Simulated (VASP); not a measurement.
# AlP in VASP: further runs, part 2 of 2

VASP 6.6.1. The steps go on from the part before.

## 3. Relaxation of the atoms, PBE+D3(BJ)

The input, INCAR:

```
SYSTEM = AlP
PREC = Accurate
ENCUT = 450
EDIFF = 1E-7
ISMEAR = 0
SIGMA = 0.05
LREAL = .False.
LASPH = .True.
NELM = 120
ALGO = Normal
ISIF = 2
LWAVE = .False.
LCHARG = .False.
LDIPOL = .True.
IDIPOL = 3
DIPOL = 0.5 0.5 0.374
GGA = PE
IVDW = 12
IBRION = 2
NSW = 40
EDIFFG = -0.003
GGA_COMPAT = .False.
NELMIN = 4
NELMDL = -8
```

The input, KPOINTS:

```
Automatic mesh
0
Gamma
  9 9 1
  0 0 0
```

The input, POSCAR:

```
AlP
1.0
    3.9263056458      0.0000000000      0.0000000000
   -1.9631528229      3.4002804323      0.0000000000
    0.0000000000      0.0000000000     17.5175017991
Al P
2 2
Selective dynamics
Direct
    0.3333333333      0.6666666667      0.2573854966  F F T
    0.3333333333      0.6666666667      0.4919366870  F F T
    0.6666666667      0.3333333333      0.2568859448  F F F
    0.6666666667      0.3333333333      0.4914371352  F F T
```

Potentials or basis: VASP PAW PBE potentials, release 64 (Al, P).

Started as:

```
cat potpaw_PBE.64/Al/POTCAR potpaw_PBE.64/P/POTCAR > POTCAR
mpirun -np 1 vasp_std > vasp.out
```

OUTCAR:

```text
SYSTEM = AlP
   PREC = Accurate
   ENCUT = 450
   EDIFF = 1E-7
   ISMEAR = 0
   LREAL = .False.
   LASPH = .True.
   NELM = 120
   ISIF = 2
   GGA = PE
   IVDW = 12
   IBRION = 2
   NSW = 40
   EDIFFG = -0.003
   NELMIN = 4
   NELMDL = -8
 IVDW          = 12

 ion  position               nearest neighbor table
   1  0.333  0.667  0.257-   3 2.27   3 2.27   3 2.27
   2  0.333  0.667  0.492-   4 2.27   4 2.27   4 2.27
   3  0.667  0.333  0.257-   1 2.27   1 2.27   1 2.27
   4  0.667  0.333  0.491-   2 2.27   2 2.27   2 2.27

  LATTYP: Found a hexagonal cell.
 ALAT       =     3.9263056458
 C/A-ratio  =     4.4615736469

  Lattice vectors:

 A1 = (   3.9263056458,   0.0000000000,   0.0000000000)
 A2 = (  -1.9631528229,   3.4002804323,   0.0000000000)
 A3 = (   0.0000000000,   0.0000000000,  17.5175017991)

Analysis of symmetry for initial positions (statically):
=====================================================================
 Subroutine PRICEL returns:
 Original cell was already a primitive cell.

 Routine SETGRP: Setting up the symmetry group for a
 hexagonal supercell.

 Subroutine GETGRP returns: Found  6 space group operations
 (whereof  6 operations were pure point group operations)
 out of a pool of 24 trial point group operations.

The static configuration has the point symmetry C_3v.

Analysis of symmetry for dynamics (positions and initial velocities):
=====================================================================
 Subroutine PRICEL returns:
 Original cell was already a primitive cell.

 Routine SETGRP: Setting up the symmetry group for a
 hexagonal supercell.

 Subroutine GETGRP returns: Found  6 space group operations
 (whereof  6 operations were pure point group operations)
 out of a pool of 24 trial point group operations.

The dynamic configuration has the point symmetry C_3v.

Analysis of constrained symmetry for selective dynamics:
=====================================================================
 Subroutine PRICEL returns:
 Original cell was already a primitive cell.

 Routine SETGRP: Setting up the symmetry group for a
 hexagonal supercell.

 Subroutine GETGRP returns: Found  6 space group operations
 (whereof  6 operations were pure point group operations)
 out of a pool of 24 trial point group operations.

The constrained configuration has the point symmetry C_3v.

 Subroutine INISYM returns: Found  6 space group operations
 (whereof  6 operations are pure point group operations),
 and found     1 'primitive' translations

----------------------------------------------------------------------------------------

                                     Primitive cell

  volume of cell :     233.8681

  direct lattice vectors                    reciprocal lattice vectors
     3.926305646  0.000000000  0.000000000     0.254692347  0.147046695  0.000000000
    -1.963152823  3.400280432  0.000000000     0.000000000  0.294093390  0.000000000
     0.000000000  0.000000000 17.517501799     0.000000000  0.000000000  0.057085766

  length of vectors
     3.926305646  3.926305646 17.517501799     0.294093390  0.294093390  0.057085766

[... 70 lines left out ...]
   NELM   =    120;   NELMIN=  4; NELMDL= -8     # of ELM steps
   EDIFF  = 0.1E-06   stopping-criterion for ELM
   LREAL  =      F    real-space projection
   EDIFFG = -.3E-02   stopping-criterion for IOM
   NSW    =     40    number of steps for IOM
   IBRION =      2    ionic relax: 0-MD 1-quasi-New 2-CG
   NFREE  =      1    steps in history (QN), initial steepest desc. (CG)
   ISIF   =      2    stress and relaxation
   ISYM   =      2    0-nonsym 1-usesym 2-fastsym
   POTIM  = 0.5000    time-step for ionic-motion
   TEBEG  =    0.0;   TEEND  =   0.0 temperature during run
   PSTRESS=    0.0 pullay stress
   NELECT =      16.0000    total number of electrons
   NUPDOWN=      -1.0000    fix difference up-down
   EMIN   =  10.00;   EMAX   =-10.00  energy-range for DOS
   EFERMI =   0.00;   METHOD = LEGACY
   ISMEAR =     0;   SIGMA  =   0.05  broadening in eV -4-tet -1-fermi 0-gaus
   EFERMI_NEDOS =   21; number of points for ismear=-14 and -15
   IALGO  =     38    algorithm
   IMIX   =      4    mixing-type and parameters
     AMIX     =   0.40;   BMIX     =  1.00
     AMIX_MAG =   1.60;   BMIX_MAG =  1.00
  volume/ion in A,a.u.               =      58.47       394.55
  Fermi-wavevector in a.u.,A,eV,Ry     =   0.669563  1.265290  6.099682  0.448314
  Thomas-Fermi vector in A             =   1.744815
   LORBIT       =      0    0 simple, 1 ext, 2 COOP (PROOUT), +10 PAW based schemes
   GGA     = PE    functional components
   LHFCALC =     F    Hartree Fock is set to
   AEXX    =    0.0000 exact exchange contribution
   IVDW    =    12    specifies the selected vdW correction
   LEPSILON=     F    determine dielectric tensor
   LRPA    =     F    only Hartree local field effects (RPA)
 conjugate gradient relaxation of ions
 non-spin polarized calculation
 Gauss-broadening in eV      SIGMA  =   0.05
  energy-cutoff  :      450.00
  volume of cell :      233.87
 maximum number of plane-waves:      5091
 NGX is ok and might be reduce to    28
   NGX = 13   NGY = 13   NGZ = 61

--------------------------------------- Ionic step        1  -------------------------------------------

 number of electron      15.9999999 magnetization

 Free energy of the ion-electron system (eV)
  ---------------------------------------------------
  ext. energy  EPLUGINS =         0.00000000
  ---------------------------------------------------
  free energy    TOTEN  =       -18.57903657 eV

  energy without entropy =      -18.57903657  energy(sigma->0) =      -18.57903657

------------------------ aborting loop because EDIFF is reached ----------------------------------------

 Edisp (eV)   -0.67331

 E8    (eV) :    -0.2859
[... 111 lines left out ...]
  FREE ENERGIE OF THE ION-ELECTRON SYSTEM (eV)
  ---------------------------------------------------
  free  energy   TOTEN  =       -19.2537673402 eV

  energy  without entropy=      -19.2537673402  energy(sigma->0) =      -19.25376734

 vacuum level on the upper side and lower side of the slab       (xc-potential included)        -0.064        -0.185

 dipolmoment           0.000000      0.000000      0.001860 electrons x Angstroem

[... ionic steps 4 to 11 ...]

--------------------------------------- Ionic step       12  -------------------------------------------

 number of electron      15.9999998 magnetization

------------------------ aborting loop because EDIFF is reached ----------------------------------------
[... 79 lines left out ...]
--------------------------------------- Ionic step       14  -------------------------------------------

 number of electron      15.9999998 magnetization

 dipolmoment           0.000000      0.000000     -0.003640 electrons x Angstroem

 Free energy of the ion-electron system (eV)
  ---------------------------------------------------
  ext. energy  EPLUGINS =         0.00000000
  ---------------------------------------------------
  free energy    TOTEN  =       -18.62683784 eV

  energy without entropy =      -18.62683784  energy(sigma->0) =      -18.62683784

 E-fermi :  -1.4285     XC(G=0):  -4.2167

 val. band max:       -1.6441046692   @ k =   0.3333   0.3333   0.0000
 cond. band min:       0.2044756242   @ k =   0.4444   0.1111   0.0000
 fundamental gap:      1.8485802935
 Fermi energy:        -1.4285333470

 k-point     1 :       0.0000    0.0000    0.0000
  band No.  band energies     occupation
      1     -12.5449      2.00000
      2     -12.4654      2.00000
      3      -4.1935      2.00000
      4      -3.4189      2.00000
      5      -2.8491      2.00000
      6      -2.8491      2.00000
      7      -2.8039      2.00000
      8      -2.8039      2.00000
      9       0.2579      0.00000
     10       0.7906      0.00000
     11       2.5779      0.00000
     12       2.6314      0.00000
[... 153 lines left out ...]
      1     -10.9993      2.00000
      2     -10.9417      2.00000
      3      -7.0184      2.00000
      4      -6.9005      2.00000
      5      -5.4371      2.00000
      6      -5.3491      2.00000
      7      -2.1412      2.00000
      8      -1.6441      2.00000
      9       0.2136      0.00000
     10       1.2576      0.00000
     11       2.9707      0.00000
     12       3.8080      0.00000

------------------------ aborting loop because EDIFF is reached ----------------------------------------

 vacuum level on the upper side and lower side of the slab       (xc-potential included)        -0.034         0.012

 Edisp (eV)   -0.63976

 E8    (eV) :    -0.2704

  FORCE on cell =-STRESS in cart. coord.  units (eV):
  Direction    XX          YY          ZZ          XY          YZ          ZX
  --------------------------------------------------------------------------------------
  -------------------------------------------------------------------------------------
  Total      -0.26221    -0.26221    -0.01620     0.00000    -0.00000     0.00000
  in kB      -1.79637    -1.79637    -0.11095     0.00000    -0.00000     0.00000
  external pressure =       -1.23 kB  Pullay stress =        0.00 kB
[... 19 lines left out ...]
  FREE ENERGIE OF THE ION-ELECTRON SYSTEM (eV)
  ---------------------------------------------------
  free  energy   TOTEN  =       -19.2666001989 eV

  energy  without entropy=      -19.2666001989  energy(sigma->0) =      -19.26660020

 reached required accuracy - stopping structural energy minimisation

 vacuum level on the upper side and lower side of the slab         3.492         3.541
```

Wall time 10 min (1 thread of Oxide Virtual Turin-like, shared host); peak memory 0.28 GiB.

What came out:

* Free energy: -19.2666 eV
* Energy gained by relaxing: 3.6 meV/atom
* Ionic steps: 14
* Band gap on the k mesh: 1.85 eV (least direct gap 1.86 eV)
* Dispersion energy per atom: -0.160 eV

The path:
```csv
step,energy change (eV),largest force on free atoms (eV/Å),pressure (GPa)
1,0.0000,0.0647,-0.06
2,-0.0004,0.0634,-0.06
3,-0.0014,0.0599,-0.06
4,-0.0034,0.0540,-0.07
5,-0.0066,0.0428,-0.08
6,-0.0110,0.0228,-0.12
7,-0.0119,0.0319,-0.22
8,-0.0127,0.0131,-0.17
9,-0.0129,0.0112,-0.17
10,-0.0133,0.0066,-0.15
11,-0.0139,0.0046,-0.13
12,-0.0142,0.0050,-0.12
13,-0.0142,0.0050,-0.12
14,-0.0143,0.0028,-0.12
```

Final structure:
```
Al P
1.0
     3.92631    0.00000    0.00000
    -1.96315    3.40028    0.00000
     0.00000    0.00000   17.51750
Al P
2 2
Direct
  0.33333 0.66667 0.25928
  0.33333 0.66667 0.50932
  0.66667 0.33333 0.25689
  0.66667 0.33333 0.51064
```
